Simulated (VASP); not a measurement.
# Ga6AsP4 (a cell with a defect) in VASP: notebook, part 2 of 3

VASP 6.6.1.

### 4 Single point, PBE

Contents of INCAR:

```
PREC     = Accurate       # precision mode
ENCUT    = 400            # plane-wave cutoff, eV
EDIFF    = 1E-6           # SCF threshold, eV
ISMEAR   = 0              # smearing method
SIGMA    = 0.02           # smearing width, eV
LREAL    = False          # projectors in reciprocal space
LASPH    = True           # aspherical terms in the spheres
NELM     = 120            # most SCF steps
ALGO     = Normal         # electronic algorithm
ISIF     = 2              # what is computed and relaxed
LWAVE    = False          # write WAVECAR
LCHARG   = False          # write CHGCAR
GGA      = PE             # functional
NBANDS   = 62             # bands
GGA_COMPAT= False
```

Contents of KPOINTS:

```
Automatic mesh
0
Gamma
  2 3 3
  0.5 0 0
```

Contents of POSCAR:

```
Ga6AsP4
1.0
    0.0000000000      0.0000000000      6.3938253771
   -5.8216462079     -3.3611290053      0.0000000000
    5.8216462079     -3.3611290053      0.0000000000
Ga As P
6 1 4
Direct
    0.4984335374      0.3349314125      0.3540364897
    0.5130504520      1.0089386133      0.6605283995
    0.5100522469      0.6607585846     -0.0018802742
    1.0127893113      0.2378324889      0.9969112515
    1.0171023787      0.9808093002      0.2379883102
    0.9749213706      0.7137626100      0.6857706994
    0.8216214379      0.2841649041      0.5493806086
    0.8770514785      0.6141161285      0.0158626663
    0.3951111973      0.3278355914      1.0081033127
    0.3703679504      0.9878640412      0.3190054640
    0.3794488990      0.6823196039      0.6742930083
```

Potentials or basis: VASP PAW PBE potentials, release 64 (Ga_d, As, P).

The run is started by

```console
cat potpaw_PBE.64/Ga_d/POTCAR potpaw_PBE.64/As/POTCAR potpaw_PBE.64/P/POTCAR > POTCAR
mpirun -np 1 vasp_std > vasp.out
```

OUTCAR:

```text
PREC = Accurate
   ENCUT = 400
   EDIFF = 1E-6
   ISMEAR = 0
   LREAL = False
   LASPH = True
   NELM = 120
   ISIF = 2
   GGA = PE

 ion  position               nearest neighbor table
   1  0.498  0.335  0.354-  10 2.37  11 2.37   9 2.39   7 2.56
   2  0.513  0.009  0.661-   9 2.37  11 2.40  10 2.41
   3  0.510  0.661  0.998-  10 2.35   8 2.38   9 2.39  11 2.40
   4  0.013  0.238  0.997-   9 2.51   8 2.62   5 2.90
   5  0.017  0.981  0.238-  10 2.32   8 2.33   7 2.42   4 2.90
   6  0.975  0.714  0.686-  11 2.59   8 2.69   7 2.74
   7  0.822  0.284  0.549-   5 2.42   1 2.56   6 2.74   8 2.81
   8  0.877  0.614  0.016-   5 2.33   3 2.38   4 2.62   6 2.69   7 2.81
   9  0.395  0.328  0.008-   2 2.37   3 2.39   1 2.39   4 2.51
  10  0.370  0.988  0.319-   5 2.32   3 2.35   1 2.37   2 2.41
  11  0.379  0.682  0.674-   1 2.37   2 2.40   3 2.40   6 2.59

  LATTYP: Found a hexagonal cell.
 ALAT       =     6.7222580105
 C/A-ratio  =     0.9511425130

  Lattice vectors:

[... 190 lines left out ...]
      1     -11.0733      2.00000
      2     -11.0450      2.00000
      3     -11.0362      2.00000
      4     -11.0249      2.00000
      5     -11.0216      2.00000
      6     -10.9980      2.00000
[... 574 lines left out ...]
     61       7.6538      0.00000
     62       7.9059      0.00000

------------------------ aborting loop because EDIFF is reached ----------------------------------------

  FORCE on cell =-STRESS in cart. coord.  units (eV):
  Direction    XX          YY          ZZ          XY          YZ          ZX
  --------------------------------------------------------------------------------------
  -------------------------------------------------------------------------------------
  Total       -7.0062739      1.8562623      0.2132879     -1.7938120      0.5536629     -1.1619140
  in kB      -44.8617218     11.8857931      1.3656992    -11.4859189      3.5451468     -7.4398262
  external PRESSURE =     -10.5367432 kB  Pullay stress =       0.0000000 kB

 VOLUME and BASIS-vectors are now :
 -----------------------------------------------------------------------------
  energy-cutoff  :      400.00
  volume of cell :      250.22
      direct lattice vectors                 reciprocal lattice vectors
     0.000000000  0.000000000  6.393825377     0.000000000  0.000000000  0.156400893
    -5.821646208 -3.361129005  0.000000000    -0.085886360 -0.148759539  0.000000000
     5.821646208 -3.361129005  0.000000000     0.085886360 -0.148759539  0.000000000

 POSITION                                       TOTAL-FORCE (eV/Angst)
 -----------------------------------------------------------------------------------
      0.11122     -2.31571      3.18690        -0.002251     -0.002859     -0.001313
      3.79333     -2.25016      3.28035         0.004381      0.000972      0.000725
      1.96400     -5.57570      3.26118         0.004903     -0.004879     -0.001832
      4.41909     -4.15013      0.08177        -0.006231     -0.003400      0.000212
     -4.32444     -4.09654      0.10935         0.012661      0.005010      0.010241
     -0.16296     -4.70401      6.23348        -0.011850      0.005011     -0.003881
      1.54399     -2.80165      5.25330         0.011287     -0.007423     -0.013686
     -3.48282     -2.11744      5.60771        -0.004421     -0.001557     -0.015847
     -1.86137     -1.12913      2.52627        -0.046737      0.005772      0.007128
     -3.89386     -4.39256      2.36807         0.010687     -0.039201      0.001208
     -0.04673     -4.55975      2.42613         0.027571      0.042554      0.017044
 -----------------------------------------------------------------------------------
    total drift:                               -0.001402      0.001475      0.002040

  FREE ENERGIE OF THE ION-ELECTRON SYSTEM (eV)
  ---------------------------------------------------
  free  energy   TOTEN  =       -44.0479879801 eV

  energy  without entropy=      -44.0467313387  energy(sigma->0) =      -44.04735966
```

OSZICAR:

```text
N       E                     dE             d eps       ncg     rms          rms(c)
DAV:   1     0.916915821226E+03    0.91692E+03   -0.39769E+04  1180   0.209E+03
DAV:   2     0.116730038341E+03   -0.80019E+03   -0.77646E+03  1196   0.590E+02
DAV:   3    -0.329943199544E+02   -0.14972E+03   -0.14398E+03  1304   0.179E+02
DAV:   4    -0.449766471970E+02   -0.11982E+02   -0.11836E+02  1378   0.506E+01
DAV:   5    -0.454372118040E+02   -0.46056E+00   -0.45901E+00  1632   0.995E+00    0.866E+00
DAV:   6    -0.441052540466E+02    0.13320E+01   -0.29486E+00  1626   0.168E+01    0.495E+00
DAV:   7    -0.440473820797E+02    0.57872E-01   -0.13937E+00  1280   0.604E+00    0.224E+00
DAV:   8    -0.440449972300E+02    0.23848E-02   -0.27589E-01  1408   0.681E+00    0.743E-01
DAV:   9    -0.440464579701E+02   -0.14607E-02   -0.44879E-02  1336   0.386E+00    0.257E-01
DAV:  10    -0.440471895084E+02   -0.73154E-03   -0.11774E-02  1370   0.154E+00    0.170E-01
DAV:  11    -0.440477777146E+02   -0.58821E-03   -0.48751E-03  1264   0.827E-01    0.670E-02
DAV:  12    -0.440479242879E+02   -0.14657E-03   -0.10746E-03  1284   0.559E-01    0.213E-02
DAV:  13    -0.440479574146E+02   -0.33127E-04   -0.38116E-04  1336   0.263E-01    0.138E-02
DAV:  14    -0.440479798622E+02   -0.22448E-04   -0.18736E-04  1222   0.163E-01    0.723E-03
DAV:  15    -0.440479845427E+02   -0.46806E-05   -0.58634E-05  1352   0.966E-02    0.406E-03
DAV:  16    -0.440479873839E+02   -0.28411E-05   -0.27790E-05  1222   0.446E-02    0.263E-03
DAV:  17    -0.440479879801E+02   -0.59625E-06   -0.69080E-06   872   0.264E-02
   1 F= -.44047988E+02 E0= -.44047360E+02  d E =-.125664E-02
```

stdout:

```text
POSCAR found type information on POSCAR GaAsP
 POSCAR found :  3 types and      11 ions
 scaLAPACK will be used
 LDA part: xc-table for (Slater+PW92), standard interpolation
 POSCAR, INCAR and KPOINTS ok, starting setup
 FFT: planning ... GRIDC
 FFT: planning ... GRID_SOFT
 FFT: planning ... GRID
 WAVECAR not read
 entering main loop
```

It took 2.5 min on 1 thread of Intel Xeon Platinum 8375C at 2.90GHz (Ice Lake), shared host; peak memory 0.32 GiB.

Results:

| Property | Result |
| --- | --- |
| Free energy | -44.0480 eV |
| Pressure | -1.1 GPa |
| Largest force | 0.053 eV/Å |
| Band gap on the k mesh | zero (an odd number of electrons rules out a gap without spin polarisation) |

Forces on the atoms (eV/Å):
```
Ga  -0.002 -0.003 -0.001
Ga   0.004  0.001  0.001
Ga   0.005 -0.005 -0.002
Ga  -0.006 -0.003  0.000
Ga   0.013  0.005  0.010
Ga  -0.012  0.005 -0.004
As   0.011 -0.007 -0.014
P   -0.004 -0.002 -0.016
P   -0.047  0.006  0.007
P    0.011 -0.039  0.001
P    0.028  0.043  0.017
```

Stress tensor (GPa, compression positive):
```
-4.49 -1.15 -0.74
-1.15  1.19  0.35
-0.74  0.35  0.14
```

Levels at points of the mesh, in eV from the Fermi level:
| k point | band 49 | band 50 | band 51 | band 52 | band 53 | band 54 |
| --- | --- | --- | --- | --- | --- | --- |
| (0.25, 0.00, 0.00) | -1.06 | -0.88 | -0.73 | 0.65 | 0.90 | 1.42 |

Caveat: the k points lie up to 0.49 Å⁻¹ apart, too coarse for converged energies and pressures of a metal; an odd number of electrons without spin polarisation forces a metal; a magnetic or distorted state may lie lower.

### 5 Single point, PBE

Contents of INCAR:

```
SYSTEM = Ga6AsP4
PREC = Accurate ; ENCUT = 400
EDIFF = 1E-6 ; ISMEAR = 0
SIGMA = 0.02 ; LREAL = .FALSE.
LASPH = .TRUE. ; NELM = 120
ALGO = Normal ; ISIF = 2
LWAVE = .FALSE. ; LCHARG = .FALSE.
GGA = PE ; NBANDS = 62
GGA_COMPAT = .FALSE.
```

KPOINTS is that of step 4.

Contents of POSCAR:

```
Ga6AsP4
1.0
    0.0000000000      0.0000000000      6.3938253771
   -5.8216462079     -3.3611290053      0.0000000000
    5.8216462079     -3.3611290053      0.0000000000
Ga As P
6 1 4
Direct
    0.4824959735      0.3382101112      0.3462310383
    0.5117294901      1.0144810370      0.6617768487
    0.5152721267      0.6631434106      0.0012964239
    1.0146193581      0.2505610727      1.0058905522
    1.0121127210      1.0053952809      0.2316601827
    0.9577788943      0.6759766174      0.6588099954
    0.8440429135      0.2074402470      0.6274705808
    0.8783624307      0.6141868873      0.0221177582
    0.3826020974      0.3329012818      1.0048515962
    0.3737188395      0.9942329763      0.3210093107
    0.3972154149      0.6812487022      0.6744410058
```

Potentials or basis: VASP PAW PBE potentials, release 64 (Ga_d, As, P).

The run is started by

```console
cat potpaw_PBE.64/Ga_d/POTCAR potpaw_PBE.64/As/POTCAR potpaw_PBE.64/P/POTCAR > POTCAR
mpirun -np 1 vasp_std > vasp.out
```

OUTCAR:

```text
SYSTEM = Ga6AsP4
   PREC = Accurate
   ENCUT = 400
   EDIFF = 1E-6
   ISMEAR = 0
   LREAL = .FALSE.
   LASPH = .TRUE.
   NELM = 120
   ISIF = 2
   GGA = PE

 ion  position               nearest neighbor table
   1  0.482  0.338  0.346-  11 2.32  10 2.34   9 2.37
   2  0.512  0.014  0.662-   9 2.38  10 2.39  11 2.40   7 2.56
   3  0.515  0.663  0.001-   8 2.36  10 2.37  11 2.38   9 2.39
   4  0.015  0.251  0.006-   9 2.42   8 2.55   7 2.65   5 2.74
   5  0.012  0.005  0.232-  10 2.40   8 2.43   7 2.54   4 2.74
   6  0.958  0.676  0.659-   8 2.72  11 2.81
   7  0.844  0.207  0.627-   5 2.54   2 2.56   4 2.65   8 2.70
   8  0.878  0.614  0.022-   3 2.36   5 2.43   4 2.55   7 2.70   6 2.72
   9  0.383  0.333  0.005-   1 2.37   2 2.38   3 2.39   4 2.42
  10  0.374  0.994  0.321-   1 2.34   3 2.37   2 2.39   5 2.40
  11  0.397  0.681  0.674-   1 2.32   3 2.38   2 2.40   6 2.81

  LATTYP: Found a hexagonal cell.
 ALAT       =     6.7222580105
 C/A-ratio  =     0.9511425130

  Lattice vectors:

 A1 = (  -5.8216462079,  -3.3611290053,   0.0000000000)
 A2 = (   5.8216462079,  -3.3611290053,   0.0000000000)
 A3 = (   0.0000000000,   0.0000000000,   6.3938253771)
[... 192 lines left out ...]
      6     -10.9580      2.00000
[... 574 lines left out ...]
     61       7.6474      0.00000
     62       7.8422      0.00000

------------------------ aborting loop because EDIFF is reached ----------------------------------------

  FORCE on cell =-STRESS in cart. coord.  units (eV):
  Direction    XX          YY          ZZ          XY          YZ          ZX
  --------------------------------------------------------------------------------------
  -------------------------------------------------------------------------------------
  Total       -5.5046940      0.0753498     -0.0785426     -0.6593033      1.1161724     -0.4415398
  in kB      -35.2469878      0.4824706     -0.5029147     -4.2215705      7.1469397     -2.8272142
  external PRESSURE =     -11.7558106 kB  Pullay stress =       0.0000000 kB

 VOLUME and BASIS-vectors are now :
 -----------------------------------------------------------------------------
  energy-cutoff  :      400.00
  volume of cell :      250.22
      direct lattice vectors                 reciprocal lattice vectors
     0.000000000  0.000000000  6.393825377     0.000000000  0.000000000  0.156400893
    -5.821646208 -3.361129005  0.000000000    -0.085886360 -0.148759539  0.000000000
     5.821646208 -3.361129005  0.000000000     0.085886360 -0.148759539  0.000000000

 POSITION                                       TOTAL-FORCE (eV/Angst)
 -----------------------------------------------------------------------------------
      0.04669     -2.30050      3.08499        -0.040295      0.002725     -0.045498
      3.76833     -2.27299      3.27191        -0.018936     -0.009572     -0.027448
     -3.85304     -2.23327      3.29456        -0.021878     -0.005742      0.017938
     -1.42439     -0.86197      0.09347        -0.035927     -0.047521      0.017409
      1.31723     -0.79677      0.07745        -0.098328     -0.027468     -0.009474
     -0.09994     -4.48639      6.12387         0.005718      0.101990     -0.050885
      2.44527     -2.80624      5.39666         0.356890      0.007848      0.066116
     -3.44682     -2.13870      5.61610         0.001983     -0.005967     -0.009229
     -1.90979     -1.13523      2.44629        -0.049799     -0.008907     -0.014994
     -3.91927     -4.42070      2.38949        -0.055318     -0.000536      0.004381
     -0.03963     -4.55665      2.53973        -0.044109     -0.006849      0.051684
 -----------------------------------------------------------------------------------
    total drift:                               -0.000583     -0.000450      0.000760

  FREE ENERGIE OF THE ION-ELECTRON SYSTEM (eV)
  ---------------------------------------------------
  free  energy   TOTEN  =       -44.3564286889 eV

  energy  without entropy=      -44.3551747701  energy(sigma->0) =      -44.35580173
```

stdout:

```text
POSCAR found type information on POSCAR GaAsP
 POSCAR found :  3 types and      11 ions
 scaLAPACK will be used
 LDA part: xc-table for (Slater+PW92), standard interpolation
 POSCAR, INCAR and KPOINTS ok, starting setup
 FFT: planning ... GRIDC
 FFT: planning ... GRID_SOFT
 FFT: planning ... GRID
 WAVECAR not read
 entering main loop
```

It took 2.6 min on 1 thread of Intel Xeon Platinum 8375C at 2.90GHz (Ice Lake), shared host; peak memory 0.33 GiB.

What came out:

```yaml
Free_energy: -44.3564 eV
Pressure: -1.2 GPa
Largest_force: 0.363 eV/Å
Band_gap_on_the_k_mesh: zero (an odd number of electrons rules out a gap without spin polarisation)
```

Forces on the atoms (eV/Å):
```
Ga  -0.040  0.003 -0.045
Ga  -0.019 -0.010 -0.027
Ga  -0.022 -0.006  0.018
Ga  -0.036 -0.048  0.017
Ga  -0.098 -0.027 -0.009
Ga   0.006  0.102 -0.051
As   0.357  0.008  0.066
P    0.002 -0.006 -0.009
P   -0.050 -0.009 -0.015
P   -0.055 -0.001  0.004
P   -0.044 -0.007  0.052
```

Levels at points of the mesh, in eV from the Fermi level:
```csv
k point,band 47,band 48,band 49,band 50,band 51,band 52,band 53,band 54,band 55,band 56
"(0.25, 0.00, 0.00)",-1.61,-1.11,-0.84,-0.76,-0.57,1.00,1.39,1.77,2.36,2.60
```

Caveat: the k points lie up to 0.49 Å⁻¹ apart, too coarse for converged energies and pressures of a metal; an odd number of electrons without spin polarisation forces a metal; a magnetic or distorted state may lie lower.

[end of part 2 of 3]
